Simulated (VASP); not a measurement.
Input of a VASP 6.6.1 run:

The input INCAR:

```
  PREC = Accurate
  ENCUT = 500
  EDIFF = 1E-6
  ISMEAR = 0
  SIGMA = 0.1
  LREAL = F
  LASPH = T
  NELM = 120
  ALGO = Normal
  ISIF = 2
  LWAVE = F
  LCHARG = F
  GGA = PE
  NBANDS = 15
  GGA_COMPAT = F
```

The input KPOINTS:

```
Automatic mesh
0
Gamma
  6 6 6
```

Contents of POSCAR:

```
TiSi
1.0
    0.0000000000      2.5449236150      2.5449236150
    2.5449236150      0.0000000000      2.5449236150
    2.5449236150      2.5449236150      0.0000000000
Ti Si
1 1
Direct
    0.0000000000      0.0000000000      0.0000000000
    0.5000000000      0.5000000000      0.5000000000
```

Potentials or basis: VASP PAW PBE potentials, release 64 (Ti_sv, Si).

Run with:

```sh
$ cat potpaw_PBE.64/Ti_sv/POTCAR potpaw_PBE.64/Si/POTCAR > POTCAR
$ mpirun -np 1 vasp_std > vasp.out
```

Task: What does it give for the pressure?

Result: 0.2 GPa.

Task: Predict the band gap on the k mesh.

Result: Zero (band 8 reaches 8.63 eV, above the bottom of band 9 at 8.14 eV).

Timing: the PBE single point behind this (2 atoms in its input) took 8.4 s of wall time on one MPI rank of Intel Xeon Platinum 8375C (Ice Lake). The host was shared with other jobs.
